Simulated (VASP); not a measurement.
# RbTl2N (P6_3/mmc) in VASP: relaxation of cell and atoms with PBE

Aim: the relaxation of cell and atoms of RbTl2N with PBE.

All numbers are computed with VASP 6.6.1; they aren't measurements. Logs are shortened: lines on timing, memory, paths and dates and some standing lists are left out, and cuts for length are marked.

## 1. The cell of the first run

Symmetry: P6_3/mmc, No. 194, hexagonal system. The conventional cell has a = 3.859 Å, b = 3.859 Å, c = 15.057 Å, α = 90.00°, β = 90.00°, γ = 120.00°. Rb (site symmetry -6m2) has 6 Tl at 3.33 Å and 6 Rb at 3.86 Å and 6 N at 4.37 Å within 4.4 Å. Within 3.5 Å of Tl (site symmetry 3m) lie 3 N at 2.57 Å and 3 Rb at 3.33 Å and 3 Tl at 3.41 Å. Within 3.4 Å of N (site symmetry -3m) lie 6 Tl at 2.57 Å.

The cell was generated, and may not be a known phase.

## 2. Relaxation of cell and atoms, PBE

File INCAR:

```
SYSTEM = RbTl2N
  PREC = Accurate
  ENCUT = 1330
  EDIFF = 1E-7
  ISMEAR = 0
  SIGMA = 0.15
  LREAL = .False.
  LASPH = .True.
  NELM = 120
  ALGO = Normal
  ISIF = 3
  LWAVE = .False.
  LCHARG = .False.
  GGA = PE
  IBRION = 2
  NSW = 36
  EDIFFG = -0.08
  GGA_COMPAT = .False.
  NELMIN = 4
```

File KPOINTS:

```
Automatic mesh
0
Gamma
  4 4 1
  0 0 0
```

File POSCAR:

```
RbTl2N
1.0
    3.8590862200      0.0000000000      0.0000000000
   -1.9295431100      3.3420667000      0.0000000000
    0.0000000000      0.0000000000     15.0573319400
Rb Tl N
2 4 2
Direct
    0.6666666700      0.3333333300      0.7500000000
    0.3333333300      0.6666666700      0.2500000000
    0.6666666700      0.3333333300      0.0855902300
    0.3333333300      0.6666666700      0.9144097700
    0.3333333300      0.6666666700      0.5855902300
    0.6666666700      0.3333333300      0.4144097700
    0.0000000000      0.0000000000      0.5000000000
    0.0000000000      0.0000000000      0.0000000000
```

Potentials or basis: VASP PAW PBE potentials, release 64 (Rb_sv, Tl_d, N_h).

On the command line:

```console
$ cat potpaw_PBE.64/Rb_sv/POTCAR potpaw_PBE.64/Tl_d/POTCAR potpaw_PBE.64/N_h/POTCAR > POTCAR
$ mpirun -np 1 vasp_std > vasp.out
```

OUTCAR:

```text
SYSTEM = RbTl2N
   PREC = Accurate
   ENCUT = 1330
   EDIFF = 1E-7
   ISMEAR = 0
   LREAL = .False.
   LASPH = .True.
   NELM = 120
   ISIF = 3
   GGA = PE
   IBRION = 2
   NSW = 36
   EDIFFG = -0.08
   NELMIN = 4

 ion  position               nearest neighbor table
   1  0.667  0.333  0.750-   4 3.33   5 3.33   4 3.33   5 3.33   4 3.33   5 3.33
   2  0.333  0.667  0.250-   3 3.33   6 3.33   3 3.33   6 3.33   3 3.33   6 3.33
   3  0.667  0.333  0.086-   8 2.57   8 2.57   8 2.57   2 3.33   2 3.33   2 3.33   4 3.41   4 3.41
                             4 3.41
   4  0.333  0.667  0.914-   8 2.57   8 2.57   8 2.57   1 3.33   1 3.33   1 3.33   3 3.41   3 3.41
                             3 3.41
   5  0.333  0.667  0.586-   7 2.57   7 2.57   7 2.57   1 3.33   1 3.33   1 3.33   6 3.41   6 3.41
                             6 3.41
   6  0.667  0.333  0.414-   7 2.57   7 2.57   7 2.57   2 3.33   2 3.33   2 3.33   5 3.41   5 3.41
                             5 3.41
   7  0.000  0.000  0.500-   5 2.57   6 2.57   5 2.57   6 2.57   6 2.57   5 2.57
   8  0.000  0.000  0.000-   3 2.57   4 2.57   4 2.57   3 2.57   3 2.57   4 2.57

  LATTYP: Found a hexagonal cell.
 ALAT       =     3.8590862200
 C/A-ratio  =     3.9017868691

  Lattice vectors:

 A1 = (   3.8590862200,   0.0000000000,   0.0000000000)
 A2 = (  -1.9295431100,   3.3420667000,   0.0000000000)
 A3 = (   0.0000000000,   0.0000000000,  15.0573319400)

Analysis of symmetry for initial positions (statically):
=====================================================================
 Subroutine PRICEL returns:
 Original cell was already a primitive cell.

 Routine SETGRP: Setting up the symmetry group for a
 hexagonal supercell.

 Subroutine GETGRP returns: Found 24 space group operations
 (whereof 12 operations were pure point group operations)
 out of a pool of 24 trial point group operations.

The static configuration has the point symmetry D_3d.
 The point group associated with its full space group is D_6h.

Analysis of symmetry for dynamics (positions and initial velocities):
=====================================================================
 Subroutine PRICEL returns:
 Original cell was already a primitive cell.

 Routine SETGRP: Setting up the symmetry group for a
 hexagonal supercell.

 Subroutine GETGRP returns: Found 24 space group operations
 (whereof 12 operations were pure point group operations)
 out of a pool of 24 trial point group operations.

The dynamic configuration has the point symmetry D_3d.
 The point group associated with its full space group is D_6h.

 Subroutine INISYM returns: Found 24 space group operations
 (whereof 12 operations are pure point group operations),
 and found     1 'primitive' translations

----------------------------------------------------------------------------------------

                                     Primitive cell

  volume of cell :     194.1993

  direct lattice vectors                    reciprocal lattice vectors
     3.859086220  0.000000000  0.000000000     0.259128701  0.149608025  0.000000000
    -1.929543110  3.342066700  0.000000000     0.000000000  0.299216051  0.000000000
     0.000000000  0.000000000 15.057331940     0.000000000  0.000000000  0.066412828

  length of vectors
     3.859086220  3.859086218 15.057331940     0.299216051  0.299216051  0.066412828

  position of ions in fractional coordinates (direct lattice)
     0.666666670  0.333333330  0.750000000
     0.333333330  0.666666670  0.250000000
     0.666666670  0.333333330  0.085590230
     0.333333330  0.666666670  0.914409770
     0.333333330  0.666666670  0.585590230
     0.666666670  0.333333330  0.414409770
     0.000000000  0.000000000  0.500000000
     0.000000000  0.000000000  0.000000000

  ion indices of the primitive-cell ions
   primitive index   ion index
                 1           1
                 2           2
                 3           3
                 4           4
                 5           5
                 6           6
                 7           7
                 8           8

----------------------------------------------------------------------------------------

 KPOINTS: Automatic mesh

Automatic generation of k-mesh.
 Grid dimensions read from file:
 generate k-points for:    4    4    1

 Generating k-lattice:

  Cartesian coordinates                     Fractional coordinates (reciprocal lattice)
     0.064782175  0.037402006  0.000000000     0.250000000  0.000000000  0.000000000
     0.000000000  0.074804013  0.000000000     0.000000000  0.250000000  0.000000000
     0.000000000  0.000000000  0.066412828     0.000000000  0.000000000  1.000000000

  Length of vectors
     0.074804013  0.074804013  0.066412828

  Shift w.r.t. Gamma in fractional coordinates (k-lattice)
     0.000000000  0.000000000  0.000000000

 Subroutine IBZKPT returns following result:
 ===========================================

 Found      4 irreducible k-points:

 Following reciprocal coordinates:
            Coordinates               Weight
  0.000000  0.000000  0.000000      1.000000
  0.250000  0.000000  0.000000      6.000000
  0.500000  0.000000  0.000000      3.000000
  0.250000  0.250000  0.000000      6.000000
   k-points           NKPTS =      4   k-points in BZ     NKDIM =      4   number of bands    NBANDS=     48
   number of dos      NEDOS =    301   number of ions     NIONS =      8
   total plane-waves  NPLWV = 414720
   dimension x,y,z NGX =    48 NGY =   48 NGZ =  180
   dimension x,y,z NGXF=    96 NGYF=   96 NGZF=  360
   ions per type =               2   4   2
   NGX,Y,Z   is equivalent  to a cutoff of  20.68, 20.68, 19.87 a.u.
   NGXF,Y,Z  is equivalent  to a cutoff of  41.36, 41.36, 39.75 a.u.
 SYSTEM =  RbTl2N
   PREC   = accura    normal or accurate (medium, high low for compatibility)
   ISTART =      0    job   : 0-new  1-cont  2-samecut
   ICHARG =      2    charge: 1-file 2-atom 10-const
   ISPIN  =      1    spin polarized calculation?
   LNONCOLLINEAR =      F non collinear calculations
   LSORBIT =      F    spin-orbit coupling
   LASPH  =      T    aspherical Exc in radial PAW
   ENCUT  = 1330.0 eV  97.75 Ry    9.89 a.u.  11.48 11.48 44.77*2*pi/ulx,y,z
   NELM   =    120;   NELMIN=  4; NELMDL= -5     # of ELM steps
   EDIFF  = 0.1E-06   stopping-criterion for ELM
   LREAL  =      F    real-space projection
   EDIFFG = -.8E-01   stopping-criterion for IOM
   NSW    =     36    number of steps for IOM
   IBRION =      2    ionic relax: 0-MD 1-quasi-New 2-CG
   NFREE  =      1    steps in history (QN), initial steepest desc. (CG)
   ISIF   =      3    stress and relaxation
   ISYM   =      2    0-nonsym 1-usesym 2-fastsym
   POTIM  = 0.5000    time-step for ionic-motion
   TEBEG  =    0.0;   TEEND  =   0.0 temperature during run
   PSTRESS=    0.0 pullay stress
   NELECT =      80.0000    total number of electrons
   NUPDOWN=      -1.0000    fix difference up-down
   EMIN   =  10.00;   EMAX   =-10.00  energy-range for DOS
   EFERMI =   0.00;   METHOD = LEGACY
   ISMEAR =     0;   SIGMA  =   0.15  broadening in eV -4-tet -1-fermi 0-gaus
   EFERMI_NEDOS =   21; number of points for ismear=-14 and -15
   IALGO  =     38    algorithm
   IMIX   =      4    mixing-type and parameters
     AMIX     =   0.40;   BMIX     =  1.00
     AMIX_MAG =   1.60;   BMIX_MAG =  1.00
  volume/ion in A,a.u.               =      24.27       163.82
  Fermi-wavevector in a.u.,A,eV,Ry     =   1.218117  2.301907 20.188443  1.483809
  Thomas-Fermi vector in A             =   2.353414
   LORBIT       =      0    0 simple, 1 ext, 2 COOP (PROOUT), +10 PAW based schemes
   GGA     = PE    functional components
   LHFCALC =     F    Hartree Fock is set to
   AEXX    =    0.0000 exact exchange contribution
   IVDW    =     0    specifies the selected vdW correction
   LEPSILON=     F    determine dielectric tensor
   LRPA    =     F    only Hartree local field effects (RPA)
 conjugate gradient relaxation of ions
 non-spin polarized calculation
 Gauss-broadening in eV      SIGMA  =   0.15
  energy-cutoff  :     1330.00
  volume of cell :      194.20
 maximum number of plane-waves:     21440
 NGX is ok and might be reduce to    48
   NGX = 23   NGY = 23   NGZ = 89

--------------------------------------- Ionic step        1  -------------------------------------------

 number of electron      80.0000001 magnetization

 Free energy of the ion-electron system (eV)
  ---------------------------------------------------
  ext. energy  EPLUGINS =         0.00000000
  ---------------------------------------------------
  free energy    TOTEN  =       -22.99115997 eV

  energy without entropy =      -22.95225262  energy(sigma->0) =      -22.97170629

 E-fermi :   5.0650     XC(G=0):  -9.7033

 val. band max:        5.0506342648   @ k =   0.2500   0.0000   0.0000
 cond. band min:       5.7194193587   @ k =   0.0000   0.0000   0.0000
 fundamental gap:      0.6687850938
 Fermi energy:         5.0650298130

 k-point     1 :       0.0000    0.0000    0.0000
  band No.  band energies     occupation
      1     -23.0519      2.00000
      2     -23.0519      2.00000
      3      -8.4880      2.00000
      4      -8.3989      2.00000
      5      -7.4671      2.00000
      6      -7.3317      2.00000
[... 484 lines left out ...]
  energy  without entropy=      -23.6903899756  energy(sigma->0) =      -23.71190487

--------------------------------------- Ionic step        8  -------------------------------------------

 number of electron      80.0000001 magnetization

 Free energy of the ion-electron system (eV)
  ---------------------------------------------------
  ext. energy  EPLUGINS =         0.00000000
  ---------------------------------------------------
  free energy    TOTEN  =       -23.74230816 eV

  energy without entropy =      -23.70057723  energy(sigma->0) =      -23.72144270

 E-fermi :   4.1421     XC(G=0):  -9.0220

 val. band max:        4.1374375212   @ k =   0.5000   0.0000   0.0000
 cond. band min:       4.4589668687   @ k =   0.0000   0.0000   0.0000
 fundamental gap:      0.3215293475
 Fermi energy:         4.1421195829

 k-point     1 :       0.0000    0.0000    0.0000
  band No.  band energies     occupation
      1     -24.5403      2.00000
      2     -24.5403      2.00000
      3      -9.1741      2.00000
      4      -9.1398      2.00000
      5      -8.6580      2.00000
      6      -8.6154      2.00000
[... 228 lines left out ...]
  FREE ENERGIE OF THE ION-ELECTRON SYSTEM (eV)
  ---------------------------------------------------
  free  energy   TOTEN  =       -23.7423081640 eV

  energy  without entropy=      -23.7005772261  energy(sigma->0) =      -23.72144270

 reached required accuracy - stopping structural energy minimisation
```

Wall time 20 min (1 thread of Intel Xeon Platinum 8559C (Emerald Rapids), shared host); peak memory 0.97 GiB.

Results:

```yaml
Free_energy: -23.7423 eV
Relaxed_volume: 27.94 Å³/atom
Relaxed_cell: a = 3.865 Å, b = 3.865 Å, c = 17.276 Å, α = 90.00°, β = 90.00°, γ = 120.00°
Space_group_after_relaxing_to_0.1_Å: P6_3/mmc (No. 194)
Energy_gained_by_relaxing: 93.9 meV/atom
Ionic_steps: 8
Pressure_after_relaxing: -0.4 GPa
Largest_force_after_relaxing: 0.045 eV/Å
Band_gap_on_the_k_mesh: 0.06 eV (least direct gap 0.35 eV)
```

Forces in eV/Å, atoms in the order of the input:
```
Rb   0.000  0.000  0.000
Rb   0.000  0.000  0.000
Tl   0.000  0.000  0.045
Tl   0.000  0.000 -0.045
Tl   0.000  0.000  0.045
Tl   0.000  0.000 -0.045
N    0.000  0.000  0.000
N    0.000  0.000  0.000
```

Stress tensor (GPa, compression positive):
```
-0.41  0.00  0.00
 0.00 -0.41  0.00
 0.00  0.00 -0.29
```

The path:
```csv
step,energy change (eV),largest force (eV/Å),pressure (GPa),volume (Å³)
1,0.0000,0.7641,4.76,194.20
2,-0.4787,0.7237,0.11,215.10
3,-0.5122,0.7239,-1.16,223.85
4,-0.6570,0.3534,-0.63,222.48
5,-0.7212,0.0763,0.09,220.96
6,-0.7221,0.1461,0.21,220.72
7,-0.7423,0.1052,-0.05,221.98
8,-0.7511,0.0452,-0.37,223.54
```

Final structure:
```xyz
8
Lattice="3.8654 0.0000 0.0000 -1.9327 3.3476 0.0000 0.0000 0.0000 17.2755" Properties=species:S:1:pos:R:3 pbc="T T T"
Rb    1.9327    1.1159   12.9566
Rb    0.0000    2.2317    4.3189
Tl    1.9327    1.1159    1.3083
Tl    0.0000    2.2317   15.9672
Tl    0.0000    2.2317    9.9460
Tl    1.9327    1.1159    7.3295
N    -1.9327    3.3476    8.6378
N    -1.9327    3.3476    0.0000
```

Levels at points of the mesh, in eV from the valence-band top:
```
           k point  band 38  band 39  band 40  band 41  band 42  band 43
(0.00, 0.00, 0.00)    -0.58    -0.58    -0.58     0.39     0.95     1.32
(0.50, 0.00, 0.00)    -1.43    -0.39    -0.28     0.06     0.73     1.62
```

Caveat: the k points lie up to 0.47 Å⁻¹ apart in the final cell; the volume moved by over 15 % at a fixed basis, so the end points are rough; the smearing spreads over this small gap; spin-orbit coupling is left out, which moves the levels of the heavy elements; the relaxation stopped at a loose force limit of 0.08 eV/Å, so its end isn't a converged minimum.

The gap in the log of VASP goes by the Fermi energy; the results here count the filled bands.